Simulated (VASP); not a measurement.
# GaP (R-3m) in VASP: single point with PBEsol

Aim: the single point of GaP with PBEsol.

All numbers are computed with VASP 6.6.1; they aren't measurements. Logs are shortened: lines on timing, memory, paths and dates and some standing lists are left out, and cuts for length are marked.

## Step 1: The cell of the first run

The structure is trigonal, space group R-3m (No. 166). Conventional cell: a = 3.885 Å, b = 3.885 Å, c = 19.305 Å, α = 90.00°, β = 90.00°, γ = 120.00°. Ga (site symmetry 3m) has 3 P at 2.40 Å and 1 Ga at 2.49 Å within 3.2 Å. Within 2.9 Å of P (site symmetry 3m) lie 1 P at 2.22 Å and 3 Ga at 2.40 Å.

## Step 2: Single point, PBEsol

POSCAR reads:

```
GaP
1.0
    1.9422823988      1.1213772658      6.4350460938
   -1.9422823988      1.1213772658      6.4350460938
    0.0000000000     -2.2427545316      6.4350460938
Ga P
2 2
Direct
    0.4355849402      0.4355849402      0.4355849402
    0.5644150598      0.5644150598      0.5644150598
    0.0575054016      0.0575054016      0.0575054016
    0.9424945984      0.9424945984      0.9424945984
```

INCAR.step1 reads:

```
ALGO = Normal
EDIFF = 1E-7
ENCUT = 520
GGA = PS
ISIF = 2
ISMEAR = 0
LASPH = True
LCHARG = True
LREAL = False
LWAVE = False
NBANDS = 26
NELM = 100
PREC = Accurate
SIGMA = 0.02
```

KPOINTS.step1 reads:

```
k-points
0
Gamma
  12 12 12
```

INCAR.step2 reads:

```
ALGO = Normal
EDIFF = 1E-7
ENCUT = 520
GGA = PS
ICHARG = 11
ISIF = 2
ISMEAR = -5
LASPH = True
LCHARG = False
LORBIT = 11
LREAL = False
LWAVE = False
NBANDS = 26
NEDOS = 2001
NELM = 100
PREC = Accurate
SIGMA = 0.02
```

KPOINTS.step2 reads:

```
k-points
0
Gamma
  18 18 18
```

Potentials or basis: VASP PAW PBE potentials, release 64 (Ga_d, P).

Command:

```console
$ cat potpaw_PBE.64/Ga_d/POTCAR potpaw_PBE.64/P/POTCAR > POTCAR
$ cp INCAR.step1 INCAR
$ cp KPOINTS.step1 KPOINTS
$ mpirun -np 1 vasp_std > vasp.out
$ cp INCAR.step2 INCAR
$ cp KPOINTS.step2 KPOINTS
$ mpirun -np 1 vasp_std > vasp.out
```

OUTCAR:

```text
EDIFF = 1E-7
   ENCUT = 520
   GGA = PS
   ICHARG = 11
   ISIF = 2
   ISMEAR = -5
   LASPH = True
   LORBIT = 11
   LREAL = False
   NELM = 100
   PREC = Accurate

 ion  position               nearest neighbor table
   1  0.436  0.436  0.436-   3 2.40   3 2.40   3 2.40   2 2.49
   2  0.564  0.564  0.564-   4 2.40   4 2.40   4 2.40   1 2.49
   3  0.058  0.058  0.058-   4 2.22   1 2.40   1 2.40   1 2.40
   4  0.942  0.942  0.942-   3 2.22   2 2.40   2 2.40   2 2.40

  LATTYP: Found a trigonal (rhomboedric) cell.
 ALAT       =     6.8146728548
 COS(alpha) =     0.8375331647

  Lattice vectors:

 A1 = (   1.9422823988,   1.1213772658,   6.4350460938)
 A2 = (  -1.9422823988,   1.1213772658,   6.4350460938)
 A3 = (   0.0000000000,  -2.2427545316,   6.4350460938)

Analysis of symmetry for initial positions (statically):
=====================================================================
 Subroutine PRICEL returns:
 Original cell was already a primitive cell.

 Routine SETGRP: Setting up the symmetry group for a
 trigonal (rhombohedral) supercell.

 Subroutine GETGRP returns: Found 12 space group operations
 (whereof 12 operations were pure point group operations)
 out of a pool of 12 trial point group operations.

The static configuration has the point symmetry D_3d.

Analysis of symmetry for dynamics (positions and initial velocities):
=====================================================================
 Subroutine PRICEL returns:
 Original cell was already a primitive cell.

 Routine SETGRP: Setting up the symmetry group for a
 trigonal (rhombohedral) supercell.

 Subroutine GETGRP returns: Found 12 space group operations
 (whereof 12 operations were pure point group operations)
 out of a pool of 12 trial point group operations.

The dynamic configuration has the point symmetry D_3d.

 Subroutine INISYM returns: Found 12 space group operations
 (whereof 12 operations are pure point group operations),
 and found     1 'primitive' translations

----------------------------------------------------------------------------------------

                                     Primitive cell

  volume of cell :      84.0944

  direct lattice vectors                    reciprocal lattice vectors
     1.942282399  1.121377266  6.435046094     0.257429095  0.148626757  0.051799681
    -1.942282399  1.121377266  6.435046094    -0.257429095  0.148626757  0.051799681
     0.000000000 -2.242754532  6.435046094     0.000000000 -0.297253514  0.051799681

  length of vectors
     6.814672855  6.814672855  6.814672855     0.301733092  0.301733092  0.301733092

  position of ions in fractional coordinates (direct lattice)
     0.435584940  0.435584940  0.435584940
     0.564415060  0.564415060  0.564415060
     0.057505402  0.057505402  0.057505402
     0.942494598  0.942494598  0.942494598

  ion indices of the primitive-cell ions
   primitive index   ion index
                 1           1
                 2           2
                 3           3
                 4           4

----------------------------------------------------------------------------------------

 KPOINTS: k-points

Automatic generation of k-mesh.
 Grid dimensions read from file:
 generate k-points for:   18   18   18

 Generating k-lattice:

  Cartesian coordinates                     Fractional coordinates (reciprocal lattice)
     0.014301616  0.008257042  0.002877760     0.055555556  0.000000000  0.000000000
    -0.014301616  0.008257042  0.002877760     0.000000000  0.055555556  0.000000000
     0.000000000 -0.016514084  0.002877760     0.000000000  0.000000000  0.055555556

  Length of vectors
     0.016762950  0.016762950  0.016762950

  Shift w.r.t. Gamma in fractional coordinates (k-lattice)
     0.000000000  0.000000000  0.000000000

 TETIRR: Found   2916 inequivalent tetrahedra from    34992

 Subroutine IBZKPT returns following result:
 ===========================================

 Found    580 irreducible k-points:

 Following reciprocal coordinates:
            Coordinates               Weight
  0.000000  0.000000  0.000000      1.000000
  0.055556  0.000000  0.000000      6.000000
  0.111111  0.000000  0.000000      6.000000
  0.166667  0.000000  0.000000      6.000000
  0.222222  0.000000  0.000000      6.000000
  0.277778  0.000000  0.000000      6.000000
[... 16 lines left out ...]
 -0.277778  0.055556 -0.000000     12.000000
 -0.222222  0.055556 -0.000000     12.000000
 [... further k-points ...]
   k-points           NKPTS =    580   k-points in BZ     NKDIM =    580   number of bands    NBANDS=     26
   number of dos      NEDOS =   2001   number of ions     NIONS =      4
   total plane-waves  NPLWV = 157464
   dimension x,y,z NGX =    54 NGY =   54 NGZ =   54
   dimension x,y,z NGXF=   108 NGYF=  108 NGZF=  108
   ions per type =               2   2
   NGX,Y,Z   is equivalent  to a cutoff of  13.17, 13.17, 13.17 a.u.
   NGXF,Y,Z  is equivalent  to a cutoff of  26.35, 26.35, 26.35 a.u.
 SYSTEM =  unknown system
   PREC   = accura    normal or accurate (medium, high low for compatibility)
   ISTART =      0    job   : 0-new  1-cont  2-samecut
   ICHARG =     11    charge: 1-file 2-atom 10-const
   ISPIN  =      1    spin polarized calculation?
   LNONCOLLINEAR =      F non collinear calculations
   LSORBIT =      F    spin-orbit coupling
   LASPH  =      T    aspherical Exc in radial PAW
   ENCUT  =  520.0 eV  38.22 Ry    6.18 a.u.  12.67 12.67 12.67*2*pi/ulx,y,z
   NELM   =    100;   NELMIN=  2; NELMDL=  0     # of ELM steps
   EDIFF  = 0.1E-06   stopping-criterion for ELM
   LREAL  =      F    real-space projection
   EDIFFG = 0.1E-05   stopping-criterion for IOM
   NSW    =      0    number of steps for IOM
   IBRION =     -1    ionic relax: 0-MD 1-quasi-New 2-CG
   NFREE  =      0    steps in history (QN), initial steepest desc. (CG)
   ISIF   =      2    stress and relaxation
   ISYM   =      2    0-nonsym 1-usesym 2-fastsym
   POTIM  = 0.5000    time-step for ionic-motion
   TEBEG  =    0.0;   TEEND  =   0.0 temperature during run
   PSTRESS=    0.0 pullay stress
   NELECT =      36.0000    total number of electrons
   NUPDOWN=      -1.0000    fix difference up-down
   EMIN   =  10.00;   EMAX   =-10.00  energy-range for DOS
   EFERMI =   0.00;   METHOD = LEGACY
   ISMEAR =    -5;   SIGMA  =   0.02  broadening in eV -4-tet -1-fermi 0-gaus
   EFERMI_NEDOS =   21; number of points for ismear=-14 and -15
   IALGO  =     38    algorithm
   IMIX   =      4    mixing-type and parameters
     AMIX     =   0.40;   BMIX     =  1.00
     AMIX_MAG =   1.60;   BMIX_MAG =  1.00
  volume/ion in A,a.u.               =      21.02       141.87
  Fermi-wavevector in a.u.,A,eV,Ry     =   1.233824  2.331590 20.712454  1.522322
  Thomas-Fermi vector in A             =   2.368539
   LORBIT       =     11    0 simple, 1 ext, 2 COOP (PROOUT), +10 PAW based schemes
   GGA     = PS    functional components
   LHFCALC =     F    Hartree Fock is set to
   AEXX    =    0.0000 exact exchange contribution
   IVDW    =     0    specifies the selected vdW correction
   LEPSILON=     F    determine dielectric tensor
   LRPA    =     F    only Hartree local field effects (RPA)
 non-spin polarized calculation
 Fermi weights with tetrahedron method with Bloechl corrections
  energy-cutoff  :      520.00
  volume of cell :       84.09
 maximum number of plane-waves:      2284
 NGX is ok and might be reduce to    54

 number of electron      36.0000007 magnetization

 Free energy of the ion-electron system (eV)
  ---------------------------------------------------
  ext. energy  EPLUGINS =         0.00000000
  ---------------------------------------------------
  free energy    TOTEN  =       -19.30597858 eV

  energy without entropy =      -19.30597858  energy(sigma->0) =      -19.30597858

 E-fermi :   4.5335     XC(G=0):  -9.8551

 val. band max:        4.5274556382   @ k =   0.0000   0.0000   0.0000
 cond. band min:       5.2459972438   @ k =   0.5000   0.5000   0.0000
 fundamental gap:      0.7185416055
 Fermi energy:         4.5335350527

 k-point     1 :       0.0000    0.0000    0.0000
  band No.  band energies     occupation
      1     -10.2222      2.00000
      2     -10.0931      2.00000
      3     -10.0931      2.00000
      4     -10.0779      2.00000
      5     -10.0779      2.00000
      6     -10.0248      2.00000
[... 18 lines left out ...]
     25       8.8784      0.00000
     26      12.3818      0.00000

 k-point     2 :       0.0556    0.0000    0.0000
  band No.  band energies     occupation
      1     -10.2215      2.00000
      2     -10.0971      2.00000
      3     -10.0927      2.00000
      4     -10.0798      2.00000
      5     -10.0765      2.00000
      6     -10.0254      2.00000
[... 18 lines left out ...]
     25       8.9873      0.00000
     26      12.6609      0.00000

 k-point     3 :       0.1111    0.0000    0.0000
  band No.  band energies     occupation
      1     -10.2195      2.00000
      2     -10.1081      2.00000
      3     -10.0917      2.00000
      4     -10.0852      2.00000
      5     -10.0727      2.00000
      6     -10.0271      2.00000
[... 18 lines left out ...]
     25       9.2994      0.00000
     26      12.6328      0.00000

 k-point     4 :       0.1667    0.0000    0.0000
  band No.  band energies     occupation
      1     -10.2166      2.00000
      2     -10.1238      2.00000
      3     -10.0928      2.00000
      4     -10.0903      2.00000
      5     -10.0668      2.00000
      6     -10.0297      2.00000
[... 18 lines left out ...]
     25       9.7749      0.00000
     26      12.0856      0.00000
[... 496 lines left out ...]
      1     -10.2078      2.00000
      2     -10.1785      2.00000
      3     -10.1194      2.00000
      4     -10.0867      2.00000
      5     -10.0467      2.00000
      6     -10.0366      2.00000
[... 18 lines left out ...]
     25      11.1287      0.00000
     26      11.5399      0.00000

 k-point    23 :      -0.2778    0.0556   -0.0000
  band No.  band energies     occupation
      1     -10.2094      2.00000
      2     -10.1657      2.00000
      3     -10.1140      2.00000
      4     -10.0872      2.00000
      5     -10.0502      2.00000
      6     -10.0363      2.00000
[... 18 lines left out ...]
     25      11.0082      0.00000
     26      11.4867      0.00000

 k-point    24 :      -0.2222    0.0556   -0.0000
  band No.  band energies     occupation
      1     -10.2119      2.00000
      2     -10.1502      2.00000
      3     -10.1070      2.00000
      4     -10.0880      2.00000
      5     -10.0564      2.00000
      6     -10.0338      2.00000
[... 18 lines left out ...]
     25      10.8570      0.00000
     26      11.5996      0.00000

 [... further k-points ...]
[... 5 lines left out ...]
  --------------------------------------------------------------------------------------
  -------------------------------------------------------------------------------------
  Total       -1.5629593     -1.5629593     -1.4898278      0.0000000     -0.0000000      0.0000000
  in kB      -29.7777046    -29.7777046    -28.3843932      0.0000000     -0.0000000      0.0000000
  external PRESSURE =     -29.3132675 kB  Pullay stress =       0.0000000 kB

 VOLUME and BASIS-vectors are now :
 -----------------------------------------------------------------------------
  energy-cutoff  :      520.00
  volume of cell :       84.09
      direct lattice vectors                 reciprocal lattice vectors
     1.942282399  1.121377266  6.435046094     0.257429095  0.148626757  0.051799681
    -1.942282399  1.121377266  6.435046094    -0.257429095  0.148626757  0.051799681
     0.000000000 -2.242754532  6.435046094     0.000000000 -0.297253514  0.051799681

 POSITION                                       TOTAL-FORCE (eV/Angst)
 -----------------------------------------------------------------------------------
      0.00000      0.00000      8.40903         0.000000      0.000000     -0.005917
      0.00000      0.00000     10.89611         0.000000      0.000000      0.005917
      0.00000      0.00000      1.11015         0.000000     -0.000000      0.038142
      0.00000      0.00000     18.19499         0.000000      0.000000     -0.038142
 -----------------------------------------------------------------------------------
    total drift:                               -0.000000      0.000000      0.000000

  FREE ENERGIE OF THE ION-ELECTRON SYSTEM (eV)
  ---------------------------------------------------
  free  energy   TOTEN  =       -19.3059785816 eV

  energy  without entropy=      -19.3059785816  energy(sigma->0) =      -19.30597858

 total charge

# of ion       s       p       d       tot
------------------------------------------
    1        0.891   0.814   9.981  11.686
    2        0.891   0.814   9.981  11.686
    3        1.025   1.458   0.000   2.483
    4        1.025   1.458   0.000   2.483
--------------------------------------------------
tot          3.833   4.543  19.963  28.339
```

Wall time 23 min (1 thread of Intel Xeon 6975P-C (Granite Rapids), shared host); peak memory 1.2 GiB.

Results:

- Valence electrons inside the program's atomic spheres: Ga 11.69; P 2.48

Caveat: the PAW data sets were made with another functional, which shifts forces and pressure a little.
